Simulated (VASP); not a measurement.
# Br (Cmce) in VASP: a series of runs

Aim: see how the results for Br move with the level of theory and the settings. Levels: PBE0, PBE. Tasks: single point.

Everything below comes from runs of VASP 6.6.1. Logs are shortened: lines on timing, memory, paths and dates and some standing lists are left out, and cuts for length are marked.

### Step 1. The cell of the first run

Symmetry: Cmce, No. 64, orthorhombic system. The conventional cell has a = 6.726 Å, b = 4.645 Å, c = 8.702 Å, α = 90.00°, β = 90.00°, γ = 90.00°. Within 3.0 Å of Br (site symmetry m) lie 1 Br at 2.29 Å.

### Step 2. Single point, PBE0

File POSCAR:

```
Br
1.0
    3.3632500000     -2.3225500000      0.0000000000
    3.3632500000      2.3225500000      0.0000000000
    0.0000000000      0.0000000000      8.7023000000
Br
4
Direct
    0.3651000000      0.6349000000      0.3901000000
    0.1349000000      0.8651000000      0.8901000000
    0.6349000000      0.3651000000      0.6099000000
    0.8651000000      0.1349000000      0.1099000000
```

File INCAR.step1:

```
SYSTEM = Br
PREC = Accurate ; ENCUT = 520
EDIFF = 1E-5 ; ISMEAR = -1
SIGMA = 0.05 ; LREAL = .False.
LASPH = .True. ; NELM = 80
ALGO = Normal ; ISIF = 2
LWAVE = .True. ; NBANDS = 22
GGA = PE
```

File INCAR.step2:

```
SYSTEM = Br
PREC = Accurate ; ENCUT = 520
EDIFF = 1E-7 ; ISMEAR = -1
SIGMA = 0.05 ; LREAL = .False.
LASPH = .True. ; NELM = 80
ALGO = Normal ; ISIF = 2
LWAVE = .False. ; LCHARG = .True.
GGA = PE ; LHFCALC = .True.
AEXX = 0.25 ; PRECFOCK = Normal
LELF = .True. ; LVHAR = .True.
NBANDS = 22 ; ISTART = 1
```

File KPOINTS:

```
regular mesh
0
Gamma
  4 4 2
  0 0 0
```

Potentials or basis: VASP PAW PBE potentials, release 64 (Br).

Launch:

```
cat potpaw_PBE.64/Br/POTCAR > POTCAR
cp INCAR.step1 INCAR
mpirun -np 1 vasp_std > vasp.out
cp INCAR.step2 INCAR
mpirun -np 1 vasp_std > vasp.out
```

OUTCAR:

```text
SYSTEM = Br
   PREC = Accurate
   ENCUT = 520
   EDIFF = 1E-7
   ISMEAR = -1
   LREAL = .False.
   LASPH = .True.
   NELM = 80
   ISIF = 2
   GGA = PE
   LHFCALC = .True.
   AEXX = 0.25
   PRECFOCK = Normal
   ISTART = 1

 ion  position               nearest neighbor table
   1  0.365  0.635  0.390-   3 2.29
   2  0.135  0.865  0.890-   4 2.29
   3  0.635  0.365  0.610-   1 2.29
   4  0.865  0.135  0.110-   2 2.29

  LATTYP: Found a base centered orthorhombic cell.
 ALAT       =     4.6451000000
 B/A-ratio  =     1.4480850789
 C/A-ratio  =     1.8734365245

  Lattice vectors:

 A1 = (  -3.3632500000,  -2.3225500000,   0.0000000000)
 A2 = (   3.3632500000,  -2.3225500000,   0.0000000000)
 A3 = (   0.0000000000,   0.0000000000,   8.7023000000)

Analysis of symmetry for initial positions (statically):
=====================================================================
 Subroutine PRICEL returns:
 Original cell was already a primitive cell.

 Routine SETGRP: Setting up the symmetry group for a
 base centered orthorhombic supercell.

 Subroutine GETGRP returns: Found  8 space group operations
 (whereof  4 operations were pure point group operations)
 out of a pool of  8 trial point group operations.

The static configuration has the point symmetry C_2h.
 The point group associated with its full space group is D_2h.

Analysis of symmetry for dynamics (positions and initial velocities):
=====================================================================
 Subroutine PRICEL returns:
 Original cell was already a primitive cell.

 Routine SETGRP: Setting up the symmetry group for a
 base centered orthorhombic supercell.

 Subroutine GETGRP returns: Found  8 space group operations
 (whereof  4 operations were pure point group operations)
 out of a pool of  8 trial point group operations.

The dynamic configuration has the point symmetry C_2h.
 The point group associated with its full space group is D_2h.

 Subroutine INISYM returns: Found  8 space group operations
 (whereof  4 operations are pure point group operations),
 and found     1 'primitive' translations

----------------------------------------------------------------------------------------

                                     Primitive cell

  volume of cell :     135.9528

  direct lattice vectors                    reciprocal lattice vectors
     3.363250000 -2.322550000  0.000000000     0.148665725 -0.215280618  0.000000000
     3.363250000  2.322550000  0.000000000     0.148665725  0.215280618  0.000000000
     0.000000000  0.000000000  8.702300000     0.000000000  0.000000000  0.114912150

  length of vectors
     4.087259359  4.087259359  8.702300000     0.261624239  0.261624239  0.114912150

  position of ions in fractional coordinates (direct lattice)
     0.365100000  0.634900000  0.390100000
     0.134900000  0.865100000  0.890100000
     0.634900000  0.365100000  0.609900000
     0.865100000  0.134900000  0.109900000

  ion indices of the primitive-cell ions
   primitive index   ion index
                 1           1
                 2           2
                 3           3
                 4           4

----------------------------------------------------------------------------------------

 KPOINTS: regular mesh

Automatic generation of k-mesh.
 Grid dimensions read from file:
 generate k-points for:    4    4    2

 Generating k-lattice:

  Cartesian coordinates                     Fractional coordinates (reciprocal lattice)
     0.037166431 -0.053820155  0.000000000     0.250000000  0.000000000  0.000000000
     0.037166431  0.053820155  0.000000000     0.000000000  0.250000000  0.000000000
     0.000000000  0.000000000  0.057456075     0.000000000  0.000000000  0.500000000

  Length of vectors
     0.065406060  0.065406060  0.057456075

  Shift w.r.t. Gamma in fractional coordinates (k-lattice)
     0.000000000  0.000000000  0.000000000

 Subroutine IBZKPT returns following result:
 ===========================================

 Found     14 irreducible k-points:

 Following reciprocal coordinates:
            Coordinates               Weight
  0.000000  0.000000  0.000000      1.000000
  0.250000 -0.000000  0.000000      4.000000
  0.500000 -0.000000  0.000000      2.000000
  0.250000  0.250000  0.000000      2.000000
  0.500000  0.250000  0.000000      4.000000
 -0.250000  0.250000  0.000000      2.000000
  0.500000  0.500000  0.000000      1.000000
  0.000000  0.000000  0.500000      1.000000
  0.250000 -0.000000  0.500000      4.000000
  0.500000 -0.000000  0.500000      2.000000
  0.250000  0.250000  0.500000      2.000000
  0.500000  0.250000  0.500000      4.000000
 -0.250000  0.250000  0.500000      2.000000
  0.500000  0.500000  0.500000      1.000000
   k-points           NKPTS =     14   k-points in BZ     NKDIM =     32   number of bands    NBANDS=     22
   number of dos      NEDOS =    301   number of ions     NIONS =      4
   total plane-waves  NPLWV =  63000
   dimension x,y,z NGX =    30 NGY =   30 NGZ =   70
   dimension x,y,z NGXF=    60 NGYF=   60 NGZF=  140
   ions per type =               4
   NGX,Y,Z   is equivalent  to a cutoff of  12.20, 12.20, 13.37 a.u.
   NGXF,Y,Z  is equivalent  to a cutoff of  24.40, 24.40, 26.75 a.u.
 SYSTEM =  Br
   PREC   = accura    normal or accurate (medium, high low for compatibility)
   ISTART =      1    job   : 0-new  1-cont  2-samecut
   ICHARG =      0    charge: 1-file 2-atom 10-const
   ISPIN  =      1    spin polarized calculation?
   LNONCOLLINEAR =      F non collinear calculations
   LSORBIT =      F    spin-orbit coupling
   LASPH  =      T    aspherical Exc in radial PAW
   ENCUT  =  520.0 eV  38.22 Ry    6.18 a.u.   7.60  7.60 16.18*2*pi/ulx,y,z
   NELM   =     80;   NELMIN=  2; NELMDL=  0     # of ELM steps
   EDIFF  = 0.1E-06   stopping-criterion for ELM
   LREAL  =      F    real-space projection
   EDIFFG = 0.1E-05   stopping-criterion for IOM
   NSW    =      0    number of steps for IOM
   IBRION =     -1    ionic relax: 0-MD 1-quasi-New 2-CG
   NFREE  =      0    steps in history (QN), initial steepest desc. (CG)
   ISIF   =      2    stress and relaxation
   ISYM   =      3    0-nonsym 1-usesym 2-fastsym
   POTIM  = 0.5000    time-step for ionic-motion
   TEBEG  =    0.0;   TEEND  =   0.0 temperature during run
   PSTRESS=    0.0 pullay stress
   NELECT =      28.0000    total number of electrons
   NUPDOWN=      -1.0000    fix difference up-down
   EMIN   =  10.00;   EMAX   =-10.00  energy-range for DOS
   EFERMI =   0.00;   METHOD = LEGACY
   ISMEAR =    -1;   SIGMA  =   0.05  broadening in eV -4-tet -1-fermi 0-gaus
   EFERMI_NEDOS =   21; number of points for ismear=-14 and -15
   IALGO  =     38    algorithm
   IMIX   =      1    mixing-type and parameters
     AMIX     =   0.40;   BMIX     =  1.00
     AMIX_MAG =   1.60;   BMIX_MAG =  1.00
  volume/ion in A,a.u.               =      33.99       229.36
  Fermi-wavevector in a.u.,A,eV,Ry     =   0.966788  1.826965 12.717090  0.934680
  Thomas-Fermi vector in A             =   2.096619
   LORBIT       =      0    0 simple, 1 ext, 2 COOP (PROOUT), +10 PAW based schemes
   GGA     = PE    functional components
   LHFCALC =     T    Hartree Fock is set to
   PRECFOCK=normal    Normal, Fast or Accurate (Low or Medium for compatibility)
   ENCUT4O =  -1.0   cutoff for four orbital integrals eV
   NKREDX  =     1    reduce k-point grid by
   NKREDY  =     1    reduce k-point grid by
   NKREDZ  =     1    reduce k-point grid by
   AEXX    =    0.2500 exact exchange contribution
   HFSCREEN=    0.0000 screening length (either q_TF or 0.3 A-1)
   HFSCREENC=   0.0000 screening length for correlation (either q_TF or 0.3 A-1)
   ENCUTFOCK=  -1.0 apply spherical cutoff to Coloumb kernel
   IVDW    =     0    specifies the selected vdW correction
   LEPSILON=     F    determine dielectric tensor
   LRPA    =     F    only Hartree local field effects (RPA)
 non-spin polarized calculation
  energy-cutoff  :      520.00
  volume of cell :      135.95
 maximum number of plane-waves:      3697
  NGX = 24; NGY = 24; NGZ = 50

 number of electron      27.9999999 magnetization

 Free energy of the ion-electron system (eV)
  ---------------------------------------------------
  ext. energy  EPLUGINS =         0.00000000
  ---------------------------------------------------
  free energy    TOTEN  =       -10.38844788 eV

  energy without entropy =      -10.38844788  energy(sigma->0) =      -10.38844788

 E-fermi :  -0.4290     XC(G=0):  -6.2042

 val. band max:       -1.5737880715   @ k =   0.5000  -0.0000   0.5000
 cond. band min:       2.2869838227   @ k =   0.0000   0.0000   0.0000
 fundamental gap:      3.8607718942
 Fermi energy:        -0.4289706749

 k-point     1 :       0.0000    0.0000    0.0000
  band No.  band energies     occupation
      1     -18.7964      2.00000
      2     -18.4395      2.00000
      3     -15.7069      2.00000
      4     -14.9479      2.00000
      5      -6.5715      2.00000
      6      -5.4600      2.00000
[... 14 lines left out ...]
     21       9.5069      0.00000
     22       9.7335      0.00000

 k-point     2 :       0.2500   -0.0000    0.0000
  band No.  band energies     occupation
      1     -18.6645      2.00000
      2     -18.4046      2.00000
      3     -15.6003      2.00000
      4     -15.0710      2.00000
      5      -6.5983      2.00000
      6      -5.8014      2.00000
[... 14 lines left out ...]
     21       9.4200      0.00000
     22      10.1442      0.00000

 k-point     3 :       0.5000   -0.0000    0.0000
  band No.  band energies     occupation
      1     -18.4471      2.00000
      2     -18.4471      2.00000
      3     -15.3476      2.00000
      4     -15.3476      2.00000
      5      -6.4728      2.00000
      6      -6.4728      2.00000
[... 14 lines left out ...]
     21      10.8106      0.00000
     22      10.8106      0.00000
[... 226 lines left out ...]
 k-point    13 :      -0.2500    0.2500    0.5000
  band No.  band energies     occupation
      1     -18.4481      2.00000
      2     -18.4481      2.00000
      3     -15.3468      2.00000
      4     -15.3468      2.00000
      5      -6.1995      2.00000
      6      -6.1995      2.00000
[... 14 lines left out ...]
     21      10.3375      0.00000
     22      10.3456      0.00000

 k-point    14 :       0.5000    0.5000    0.5000
  band No.  band energies     occupation
      1     -18.4113      2.00000
      2     -18.4113      2.00000
      3     -15.2251      2.00000
      4     -15.2251      2.00000
      5      -6.1149      2.00000
      6      -6.1149      2.00000
[... 14 lines left out ...]
     21       9.5825      0.00000
     22       9.5825      0.00000

------------------------ aborting loop because EDIFF is reached ----------------------------------------

  FORCE on cell =-STRESS in cart. coord.  units (eV):
  Direction    XX          YY          ZZ          XY          YZ          ZX
  --------------------------------------------------------------------------------------
  -------------------------------------------------------------------------------------
  Total        0.7529643      0.3902104      0.5604499      0.0000000     -0.0000000      0.0000000
  in kB        8.8735353      4.5985521      6.6047911      0.0000000     -0.0000000      0.0000000
  external PRESSURE =       6.6922928 kB  Pullay stress =       0.0000000 kB

 VOLUME and BASIS-vectors are now :
 -----------------------------------------------------------------------------
  energy-cutoff  :      520.00
  volume of cell :      135.95
      direct lattice vectors                 reciprocal lattice vectors
     3.363250000 -2.322550000  0.000000000     0.148665725 -0.215280618  0.000000000
     3.363250000  2.322550000  0.000000000     0.148665725  0.215280618  0.000000000
     0.000000000  0.000000000  8.702300000     0.000000000  0.000000000  0.114912150

 POSITION                                       TOTAL-FORCE (eV/Angst)
 -----------------------------------------------------------------------------------
      3.36325      0.62662      3.39477         0.000000      0.049433     -0.132458
      3.36325      1.69593      7.74592         0.000000     -0.049433     -0.132458
      3.36325     -0.62662      5.30753         0.000000     -0.049433      0.132458
      3.36325     -1.69593      0.95638         0.000000      0.049433      0.132458
 -----------------------------------------------------------------------------------
    total drift:                               -0.000000      0.000000     -0.000000

  FREE ENERGIE OF THE ION-ELECTRON SYSTEM (eV)
  ---------------------------------------------------
  free  energy   TOTEN  =       -10.3884478787 eV

  energy  without entropy=      -10.3884478787  energy(sigma->0) =      -10.38844788
```

Run time: 54 min. Hardware: 1 thread of Intel Xeon 8259CL, shared host; peak memory 0.29 GiB.

Results:

- Free energy: -10.3884 eV
- Pressure: 0.7 GPa
- Largest force: 0.141 eV/Å
- Band gap on the k mesh: 3.86 eV (least direct gap 3.99 eV)

Forces on the atoms (eV/Å):
```
Br   0.000  0.049 -0.132
Br   0.000 -0.049 -0.132
Br   0.000 -0.049  0.132
Br   0.000  0.049  0.132
```

Caveat: this functional lacks dispersion, which holds the molecules together, so the pressure and a relaxed volume are unreliable; the PAW data sets were made with another functional, which shifts forces and pressure a little. A k mesh can miss the band edges.

### Step 3. Single point, PBE

File INCAR:

```
SYSTEM = Br
ALGO = Normal
EDIFF = 1E-6
ENCUT = 500
GGA = PE
GGA_COMPAT = .FALSE.
ISIF = 2
ISMEAR = -1
LASPH = .TRUE.
LCHARG = .FALSE.
LREAL = .FALSE.
LWAVE = .FALSE.
NBANDS = 22
NELM = 120
PREC = Accurate
SIGMA = 0.02
```

File KPOINTS:

```
k-points
0
G
  6 6 4
  0 0 0
```

POSCAR is that of step 2.

Potentials or basis: VASP PAW PBE potentials, release 64 (Br).

Launch:

```
cat potpaw_PBE.64/Br/POTCAR > POTCAR
mpirun -np 1 vasp_std > vasp.out
```

Run time: 1.8 min. Hardware: 1 thread of Intel Xeon 8481C, shared host; peak memory 0.26 GiB.

The run converged. Its results:

* Free energy: -6.3722 eV
* Pressure: 1.8 GPa
* Largest force: 0.882 eV/Å
* Band gap on the k mesh: 1.88 eV (least direct gap 1.92 eV)

Forces on the atoms (eV/Å):
```
Br   0.000  0.423 -0.774
Br   0.000 -0.423 -0.774
Br   0.000 -0.423  0.774
Br   0.000  0.423  0.774
```

Stress tensor (GPa, compression positive):
```
1.21 0.00 0.00
0.00 1.29 0.00
0.00 0.00 3.05
```

Levels at points of the mesh, in eV from the valence-band top:
```csv
k point,band 11,band 12,band 13,band 14,band 15,band 16,band 17,band 18
"(0.00, 0.00, 0.00)",-0.94,-0.36,-0.09,-0.05,1.88,2.62,5.98,6.67
"(0.50, 0.00, 0.00)",-0.81,-0.81,-0.25,-0.25,2.53,2.53,7.14,7.14
"(0.50, 0.50, 0.00)",-1.34,-1.15,-0.40,-0.03,1.93,2.30,7.31,7.58
"(0.00, 0.00, 0.50)",-0.82,-0.82,-0.07,-0.07,2.10,2.10,6.68,6.68
"(0.50, 0.00, 0.50)",-0.53,-0.53,0.00,0.00,2.25,2.25,7.46,7.46
"(0.50, 0.50, 0.50)",-0.92,-0.92,-0.63,-0.63,2.00,2.00,8.02,8.02
```

Caveat: this functional lacks dispersion, which holds the molecules together, so the pressure and a relaxed volume are unreliable. A k mesh can miss the band edges.
